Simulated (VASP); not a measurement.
# Zr2B3 (P-3m1) in VASP: single point with r2SCAN

Aim: the single point of Zr2B3 with r2SCAN.

All numbers are computed with VASP 6.6.1; they aren't measurements. Logs are shortened: lines on timing, memory, paths and dates and some standing lists are left out, and cuts for length are marked.

## (1) The cell of the first run

The structure is trigonal, space group P-3m1 (No. 164). The conventional cell has a = 3.976 Å, b = 3.976 Å, c = 4.978 Å, α = 90.00°, β = 90.00°, γ = 120.00°. Zr (site symmetry 3m) has 8 B at 2.30 to 2.61 Å within 3.0 Å. B (site symmetry -3m) has 6 Zr at 2.61 Å and 6 B at 2.64 Å within 3.4 Å. B (site symmetry 3m) has 5 Zr at 2.30 to 2.54 Å and 3 B at 2.64 Å within 3.0 Å.

## (2) Single point, r2SCAN

POSCAR reads:

```
Zr2B3
1.0
    3.9760751782      0.0000000000      0.0000000000
   -1.9880375891      3.4433821117      0.0000000000
    0.0000000000      0.0000000000      4.9780269544
Zr B
2 3
Direct
    0.3333333333      0.6666666667      0.2479296236
    0.6666666667      0.3333333333      0.7520703764
    0.0000000000      0.0000000000      0.0000000000
    0.3333333333      0.6666666667      0.7377067251
    0.6666666667      0.3333333333      0.2622932749
```

INCAR.step1 reads:

```
  ALGO = Normal
  EDIFF = 1E-4
  ENCUT = 520
  GGA = PE
  ISMEAR = 0
  LASPH = True
  LCHARG = False
  LREAL = False
  LWAVE = True
  NBANDS = 24
  NELM = 80
  PREC = Accurate
  SIGMA = 0.1
```

INCAR.step2 reads:

```
  ALGO = Normal
  EDIFF = 1E-6
  ENCUT = 520
  ISIF = 2
  ISMEAR = 0
  ISTART = 1
  LASPH = True
  LCHARG = False
  LMIXTAU = True
  LREAL = False
  LWAVE = False
  METAGGA = R2SCAN
  NBANDS = 24
  NELM = 80
  PREC = Accurate
  SIGMA = 0.1
```

KPOINTS reads:

```
k-points
0
Gamma
  12 12 8
```

Potentials or basis: VASP PAW PBE potentials, release 64 (Zr_sv, B).

Launch:

```sh
> cat potpaw_PBE.64/Zr_sv/POTCAR potpaw_PBE.64/B/POTCAR > POTCAR
> cp INCAR.step1 INCAR
> mpirun -np 1 vasp_std > vasp.out
> cp INCAR.step2 INCAR
> mpirun -np 1 vasp_std > vasp.out
```

OUTCAR:

```text
EDIFF = 1E-6
   ENCUT = 520
   ISIF = 2
   ISMEAR = 0
   ISTART = 1
   LASPH = True
   LREAL = False
   METAGGA = R2SCAN
   NELM = 80
   PREC = Accurate

 ion  position               nearest neighbor table
   1  0.333  0.667  0.248-   5 2.30   5 2.30   5 2.30   4 2.44   4 2.54   3 2.61   3 2.61   3 2.61
                             2 3.37   2 3.37   2 3.37   2 3.40   2 3.40   2 3.40
   2  0.667  0.333  0.752-   4 2.30   4 2.30   4 2.30   5 2.44   5 2.54   3 2.61   3 2.61   3 2.61
                             1 3.37   1 3.37   1 3.37   1 3.40   1 3.40   1 3.40
   3  0.000  0.000  0.000-   1 2.61   2 2.61   2 2.61   1 2.61   2 2.61   1 2.61
   4  0.333  0.667  0.738-   2 2.30   2 2.30   2 2.30   1 2.44   1 2.54
   5  0.667  0.333  0.262-   1 2.30   1 2.30   1 2.30   2 2.44   2 2.54

  LATTYP: Found a hexagonal cell.
 ALAT       =     3.9760751782
 C/A-ratio  =     1.2519951790

  Lattice vectors:

 A1 = (   3.9760751782,   0.0000000000,   0.0000000000)
 A2 = (  -1.9880375891,   3.4433821117,   0.0000000000)
 A3 = (   0.0000000000,   0.0000000000,   4.9780269544)

Analysis of symmetry for initial positions (statically):
=====================================================================
 Subroutine PRICEL returns:
 Original cell was already a primitive cell.

 Routine SETGRP: Setting up the symmetry group for a
 hexagonal supercell.

 Subroutine GETGRP returns: Found 12 space group operations
 (whereof 12 operations were pure point group operations)
 out of a pool of 24 trial point group operations.

The static configuration has the point symmetry D_3d.

Analysis of symmetry for dynamics (positions and initial velocities):
=====================================================================
 Subroutine PRICEL returns:
 Original cell was already a primitive cell.

 Routine SETGRP: Setting up the symmetry group for a
 hexagonal supercell.

 Subroutine GETGRP returns: Found 12 space group operations
 (whereof 12 operations were pure point group operations)
 out of a pool of 24 trial point group operations.

The dynamic configuration has the point symmetry D_3d.

 Subroutine INISYM returns: Found 12 space group operations
 (whereof 12 operations are pure point group operations),
 and found     1 'primitive' translations

----------------------------------------------------------------------------------------

                                     Primitive cell

  volume of cell :      68.1549

  direct lattice vectors                    reciprocal lattice vectors
     3.976075178  0.000000000  0.000000000     0.251504299  0.145206075  0.000000000
    -1.988037589  3.443382112  0.000000000     0.000000000  0.290412149  0.000000000
     0.000000000  0.000000000  4.978026954     0.000000000  0.000000000  0.200882801

  length of vectors
     3.976075178  3.976075178  4.978026954     0.290412149  0.290412149  0.200882801

  position of ions in fractional coordinates (direct lattice)
     0.333333333  0.666666667  0.247929624
     0.666666667  0.333333333  0.752070376
     0.000000000  0.000000000  0.000000000
     0.333333333  0.666666667  0.737706725
     0.666666667  0.333333333  0.262293275

  ion indices of the primitive-cell ions
   primitive index   ion index
                 1           1
                 2           2
                 3           3
                 4           4
                 5           5

----------------------------------------------------------------------------------------

 KPOINTS: k-points

Automatic generation of k-mesh.
 Grid dimensions read from file:
 generate k-points for:   12   12    8

 Generating k-lattice:

  Cartesian coordinates                     Fractional coordinates (reciprocal lattice)
     0.020958692  0.012100506  0.000000000     0.083333333  0.000000000  0.000000000
     0.000000000  0.024201012  0.000000000     0.000000000  0.083333333  0.000000000
     0.000000000  0.000000000  0.025110350     0.000000000  0.000000000  0.125000000

  Length of vectors
     0.024201012  0.024201012  0.025110350

  Shift w.r.t. Gamma in fractional coordinates (k-lattice)
     0.000000000  0.000000000  0.000000000

 Subroutine IBZKPT returns following result:
 ===========================================

 Found    131 irreducible k-points:

 Following reciprocal coordinates:
            Coordinates               Weight
  0.000000  0.000000  0.000000      1.000000
  0.083333 -0.000000  0.000000      6.000000
  0.166667 -0.000000  0.000000      6.000000
  0.250000 -0.000000  0.000000      6.000000
  0.333333 -0.000000  0.000000      6.000000
  0.416667 -0.000000  0.000000      6.000000
[... 16 lines left out ...]
  0.166667 -0.000000  0.125000      6.000000
  0.000000  0.166667  0.125000      6.000000
 [... further k-points ...]
   k-points           NKPTS =    131   k-points in BZ     NKDIM =    131   number of bands    NBANDS=     24
   number of dos      NEDOS =    301   number of ions     NIONS =      5
   total plane-waves  NPLWV =  36000
   dimension x,y,z NGX =    30 NGY =   30 NGZ =   40
   dimension x,y,z NGXF=    60 NGYF=   60 NGZF=   80
   ions per type =               2   3
   NGX,Y,Z   is equivalent  to a cutoff of  12.54, 12.54, 13.36 a.u.
   NGXF,Y,Z  is equivalent  to a cutoff of  25.09, 25.09, 26.72 a.u.
 SYSTEM =  unknown system
   PREC   = accura    normal or accurate (medium, high low for compatibility)
   ISTART =      1    job   : 0-new  1-cont  2-samecut
   ICHARG =      0    charge: 1-file 2-atom 10-const
   ISPIN  =      1    spin polarized calculation?
   LNONCOLLINEAR =      F non collinear calculations
   LSORBIT =      F    spin-orbit coupling
   LASPH  =      T    aspherical Exc in radial PAW
   ENCUT  =  520.0 eV  38.22 Ry    6.18 a.u.   7.39  7.39  9.26*2*pi/ulx,y,z
   NELM   =     80;   NELMIN=  2; NELMDL=  0     # of ELM steps
   EDIFF  = 0.1E-05   stopping-criterion for ELM
   LREAL  =      F    real-space projection
   EDIFFG = 0.1E-04   stopping-criterion for IOM
   NSW    =      0    number of steps for IOM
   IBRION =     -1    ionic relax: 0-MD 1-quasi-New 2-CG
   NFREE  =      0    steps in history (QN), initial steepest desc. (CG)
   ISIF   =      2    stress and relaxation
   ISYM   =      2    0-nonsym 1-usesym 2-fastsym
   POTIM  = 0.5000    time-step for ionic-motion
   TEBEG  =    0.0;   TEEND  =   0.0 temperature during run
   PSTRESS=    0.0 pullay stress
   NELECT =      33.0000    total number of electrons
   NUPDOWN=      -1.0000    fix difference up-down
   EMIN   =  10.00;   EMAX   =-10.00  energy-range for DOS
   EFERMI =   0.00;   METHOD = LEGACY
   ISMEAR =     0;   SIGMA  =   0.10  broadening in eV -4-tet -1-fermi 0-gaus
   EFERMI_NEDOS =   21; number of points for ismear=-14 and -15
   IALGO  =     38    algorithm
   IMIX   =      4    mixing-type and parameters
     AMIX     =   0.40;   BMIX     =  1.00
     AMIX_MAG =   1.60;   BMIX_MAG =  1.00
  volume/ion in A,a.u.               =      13.63        91.99
  Fermi-wavevector in a.u.,A,eV,Ry     =   1.285525  2.429290 22.484635  1.652574
  Thomas-Fermi vector in A             =   2.417654
   LORBIT       =      0    0 simple, 1 ext, 2 COOP (PROOUT), +10 PAW based schemes
   METAGGA = R2SCAN    functional components
   LHFCALC =     F    Hartree Fock is set to
   AEXX    =    0.0000 exact exchange contribution
   IVDW    =     0    specifies the selected vdW correction
   LEPSILON=     F    determine dielectric tensor
   LRPA    =     F    only Hartree local field effects (RPA)
 non-spin polarized calculation
 Gauss-broadening in eV      SIGMA  =   0.10
  energy-cutoff  :      520.00
  volume of cell :       68.15
 maximum number of plane-waves:      1860
 NGX is ok and might be reduce to    30
   NGX = 15   NGY = 15   NGZ = 19

 number of electron      32.9999999 magnetization

 Free energy of the ion-electron system (eV)
  ---------------------------------------------------
  ext. energy  EPLUGINS =         0.00000000
  ---------------------------------------------------
  free energy    TOTEN  =       -66.69721316 eV

  energy without entropy =      -66.69068662  energy(sigma->0) =      -66.69394989

 E-fermi :   8.0957     XC(G=0): -12.1238

 val. band max:        8.0798369057   @ k =   0.4167   0.1667   0.2500
 cond. band min:       8.1480955538   @ k =   0.3333   0.1667   0.2500
 fundamental gap:      0.0682586481
 Fermi energy:         8.0957235630

 k-point     1 :       0.0000    0.0000    0.0000
  band No.  band energies     occupation
      1     -42.0740      2.00000
      2     -41.9846      2.00000
      3     -19.7079      2.00000
      4     -19.5688      2.00000
      5     -19.5688      2.00000
      6     -19.4001      2.00000
[... 16 lines left out ...]
     23      10.6908      0.00000
     24      14.3377      0.00000

 k-point     2 :       0.0833   -0.0000    0.0000
  band No.  band energies     occupation
      1     -42.0721      2.00000
      2     -41.9854      2.00000
      3     -19.6986      2.00000
      4     -19.5781      2.00000
      5     -19.5750      2.00000
      6     -19.4118      2.00000
[... 16 lines left out ...]
     23      10.9334      0.00000
     24      14.0556      0.00000

 k-point     3 :       0.1667   -0.0000    0.0000
  band No.  band energies     occupation
      1     -42.0667      2.00000
      2     -41.9879      2.00000
      3     -19.6718      2.00000
      4     -19.6038      2.00000
      5     -19.5915      2.00000
      6     -19.4431      2.00000
[... 16 lines left out ...]
     23      11.6030      0.00000
     24      13.3591      0.00000
[... 514 lines left out ...]
 k-point    23 :       0.1667   -0.0000    0.1250
  band No.  band energies     occupation
      1     -42.0638      2.00000
      2     -41.9909      2.00000
      3     -19.6755      2.00000
      4     -19.5856      2.00000
      5     -19.5761      2.00000
      6     -19.4571      2.00000
[... 16 lines left out ...]
     23      12.4718      0.00000
     24      12.8208      0.00000

 k-point    24 :       0.0000    0.1667    0.1250
  band No.  band energies     occupation
      1     -42.0638      2.00000
      2     -41.9909      2.00000
      3     -19.6800      2.00000
      4     -19.5828      2.00000
      5     -19.5728      2.00000
      6     -19.4554      2.00000
[... 16 lines left out ...]
     23      12.5696      0.00000
     24      13.1469      0.00000

 [... further k-points ...]
[... 5 lines left out ...]
  --------------------------------------------------------------------------------------
  -------------------------------------------------------------------------------------
  Total        0.0437078      0.0437078      0.0097392      0.0000000     -0.0000000      0.0000000
  in kB        1.0274772      1.0274772      0.2289488      0.0000000     -0.0000000      0.0000000
  external PRESSURE =       0.7613011 kB  Pullay stress =       0.0000000 kB

 VOLUME and BASIS-vectors are now :
 -----------------------------------------------------------------------------
  energy-cutoff  :      520.00
  volume of cell :       68.15
      direct lattice vectors                 reciprocal lattice vectors
     3.976075178  0.000000000  0.000000000     0.251504299  0.145206075  0.000000000
    -1.988037589  3.443382112  0.000000000     0.000000000  0.290412149  0.000000000
     0.000000000  0.000000000  4.978026954     0.000000000  0.000000000  0.200882801

 POSITION                                       TOTAL-FORCE (eV/Angst)
 -----------------------------------------------------------------------------------
     -0.00000      2.29559      1.23420         0.000000      0.000000     -0.005687
      1.98804      1.14779      3.74383        -0.000000      0.000000      0.005687
      0.00000      0.00000      0.00000         0.000000      0.000000     -0.000000
     -0.00000      2.29559      3.67232         0.000000     -0.000000      0.001603
      1.98804      1.14779      1.30570        -0.000000     -0.000000     -0.001603
 -----------------------------------------------------------------------------------
    total drift:                               -0.000000      0.000000      0.000000

  FREE ENERGIE OF THE ION-ELECTRON SYSTEM (eV)
  ---------------------------------------------------
  free  energy   TOTEN  =       -66.6972131595 eV

  energy  without entropy=      -66.6906866242  energy(sigma->0) =      -66.69394989
```

It took 24 min on 1 thread of Intel Xeon 8259CL, shared host; peak memory 0.32 GiB.

What came out:

| Item | Value |
| --- | --- |
| Free energy | -66.6972 eV |
| Pressure | 0.1 GPa |
| Largest force | 0.006 eV/Å |
| Band gap on the k mesh | zero (an odd number of electrons rules out a gap without spin polarisation) |

Forces in eV/Å, atoms in the order of the input:
```
Zr   0.000  0.000 -0.006
Zr   0.000  0.000  0.006
B    0.000  0.000  0.000
B    0.000  0.000  0.002
B    0.000  0.000 -0.002
```

Stress tensor (GPa, compression positive):
```
0.10 0.00 0.00
0.00 0.10 0.00
0.00 0.00 0.02
```

Levels at points of the mesh, in eV from the Fermi level:
| k point | band 12 | band 13 | band 14 | band 15 | band 16 | band 17 | band 18 | band 19 | band 20 | band 21 |
| --- | --- | --- | --- | --- | --- | --- | --- | --- | --- | --- |
| (0.00, 0.00, 0.00) | -3.98 | -3.98 | -2.51 | -2.51 | 0.18 | 0.44 | 0.44 | 1.13 | 1.61 | 1.61 |
| (0.50, 0.00, 0.00) | -2.94 | -2.76 | -2.57 | -2.55 | -0.80 | 0.16 | 0.67 | 1.06 | 1.63 | 2.97 |
| (0.00, 0.00, 0.50) | -4.29 | -3.44 | -2.91 | -2.91 | -2.89 | -0.22 | 1.65 | 2.64 | 2.64 | 2.80 |
| (0.50, 0.00, 0.50) | -4.54 | -3.14 | -2.95 | -2.93 | -1.36 | 0.41 | 0.59 | 0.71 | 2.62 | 2.79 |

Caveat: the PAW data sets were made with another functional, which shifts forces and pressure a little.

The gap in the log of VASP goes by the Fermi energy; the results here count the filled bands.